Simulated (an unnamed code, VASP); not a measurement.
**Two plane-wave programs on FeO**

```
CELL_PARAMETERS angstrom
0.00000 2.15540 2.15540
2.15540 0.00000 2.15540
2.15540 2.15540 0.00000
ATOMIC_POSITIONS crystal
Fe 0.00000 0.00000 0.00000
O 0.50000 0.50000 0.50000
```

Alike in both runs: task single point; functional PBE; k mesh 11 × 11 × 11; occupations gaussian, width 0.019 eV; collinear spin.

```csv
,VASP,unnamed code
version,VASP 6.6.1,unnamed code
potentials or method,"VASP PAW PBE potentials, release 64 (Fe_sv, O_h)",unnamed-code PAW
plane-wave cutoff (eV),1340,420
valence electrons in the cell,22,22
```

|  | VASP | unnamed code | unnamed code less VASP |
| --- | --- | --- | --- |
| gap on the k mesh at the Fermi level (eV) | none | none | - |
| pressure (GPa) | -1.0 | -0.3 | +0.72 |
| net moment per atom (μB) | 2.00 | 2.00 | 0.000 |
| size of the moment on the site where the two differ most (μB) | 0.23 | 0.32 | +0.089 |

Site moments also hang on the region over which each program counts them. A gap of «none» marks a metal or a gap that the smearing closes. The functional is the same, so the differences come from potentials, cutoffs and numerics.

Time and hardware:

- unnamed code: 2.7 s of wall time on 2 threads of an Intel Xeon Platinum 8259CL (Skylake/Cascade Lake), started by `dft run input.yaml --threads 2 --pin off --max-ram 5632MiB --backend cpu --events-out ev --progress --plain --runs-dir out`.

Each time is that of a single run on a host shared with other jobs, which can slow it. A run may also have computed things that aren't shown. The unnamed code was a development build.
